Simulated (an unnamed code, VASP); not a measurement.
**Si: VASP beside the unnamed code**

File INCAR:

```
SYSTEM = Si
PREC     = Accurate       ! precision mode
ENCUT    = 520            ! plane-wave cutoff, eV
EDIFF    = 1E-6           ! SCF threshold, eV
ISMEAR   = 0              ! smearing method
SIGMA    = 0.05           ! smearing width, eV
LREAL    = .False.        ! projectors in reciprocal space
LASPH    = .True.         ! aspherical terms in the spheres
NELM     = 80             ! most SCF steps
ALGO     = Normal         ! electronic algorithm
ISIF     = 2              ! what is computed and relaxed
LWAVE    = .False.        ! write WAVECAR
LCHARG   = .False.        ! write CHGCAR
GGA      = PE             ! functional
NBANDS   = 26             ! bands
```

The input KPOINTS:

```
Automatic mesh
0
Gamma
  6 6 6
  0 0 0
```

The input POSCAR:

```
Si
1.0
    5.4352551901     -0.1924032468     -0.0693872061
    0.1924032468     -5.5827670930      0.2221210207
    0.0693872061      0.2221210207     -5.4181745200
Si
8
Direct
    0.5103783003      0.0076756907     -0.0042790355
   -0.0086864273      0.5033310344     -0.0041437844
    0.0059224490     -0.0031379347      0.5236825722
    0.4988882944      0.4931879803      0.5015228692
    0.7487206616      0.7400750595      0.7353244267
    0.2432018175      0.2425309761      0.7465382123
    0.2467909812      0.7644420300      0.2439327118
    0.7547839233      0.2518951637      0.2574220277
```

Input for the unnamed code:

```yaml
crystal:
  lattice:
    - [5.4352551901, -0.1924032468, -0.0693872061]
    - [0.1924032468, -5.582767093, 0.2221210207]
    - [0.0693872061, 0.2221210207, -5.41817452]
  atoms:
    - { symbol: Si, position: [0.5103783003, 0.0076756907, -0.0042790355] }
    - { symbol: Si, position: [-0.0086864273, 0.5033310344, -0.0041437844] }
    - { symbol: Si, position: [0.005922449, -0.0031379347, 0.5236825722] }
    - { symbol: Si, position: [0.4988882944, 0.4931879803, 0.5015228692] }
    - { symbol: Si, position: [0.7487206616, 0.7400750595, 0.7353244267] }
    - { symbol: Si, position: [0.2432018175, 0.2425309761, 0.7465382123] }
    - { symbol: Si, position: [0.2467909812, 0.76444203, 0.2439327118] }
    - { symbol: Si, position: [0.7547839233, 0.2518951637, 0.2574220277] }
basis:
  ecutwfc: 420
kpoints:
  mp_grid: { grid: [6, 6, 6] }
hamiltonian:
  xc: pbe
scf:
  occupations: { method: gaussian, width: 0.05 }
output:
  forces: true
  stress: true
  eigenvalues: true
```

Change from the starting cell: all atoms moved at random (sigma 0.06 Å a component), cell strained at random (sigma 0.03).

Alike in both runs: task single point; functional PBE; k mesh 6 × 6 × 6; occupations gaussian, width 0.05 eV; no spin polarisation.

|  | VASP | unnamed code |
| --- | --- | --- |
| version | VASP 6.6.1 | unnamed code |
| potentials or method | VASP PAW PBE potentials, release 64 (Si) | scalar-relativistic, plane waves, PAW |
| plane-wave cutoff (eV) | 520 | 420 |
| valence electrons in the cell | 32 | 32 |

|  | VASP | unnamed code | unnamed code less VASP |
| --- | --- | --- | --- |
| gap on the k mesh at the Fermi level (eV) | 0.06 | 0.05 | -0.001 |
| least direct gap on the mesh (eV) | 0.06 | 0.05 | -0.001 |
| pressure (GPa) | 0.9 | 1.0 | +0.08 |
| traceless stress, the component that is largest in VASP (GPa) | 8.74 | 8.73 | -0.012 |
| rms of the force components (eV/Å) | 0.836 | 0.839 | +0.0031 |

Atom by atom the forces differ by 0.004 eV/Å (rms over components).

Run times:

|  | VASP | unnamed code |
| --- | --- | --- |
| wall time | not given | 45 s |
| run on | 1 core | 1 thread |
| processor | Intel Xeon 8259CL | Arm Neoverse V1 |
| launch command | `mpirun -np 1 vasp_std > vasp.out` | `dft run input.yaml --threads 1 --pin off --max-ram 2560MiB --backend cpu --events-out ev --progress --plain --runs-dir out` |

Each run was timed once on a shared host, so it is rough. A time includes anything else that the run computed. The unnamed code was a development build. These times show the scale of the cost.
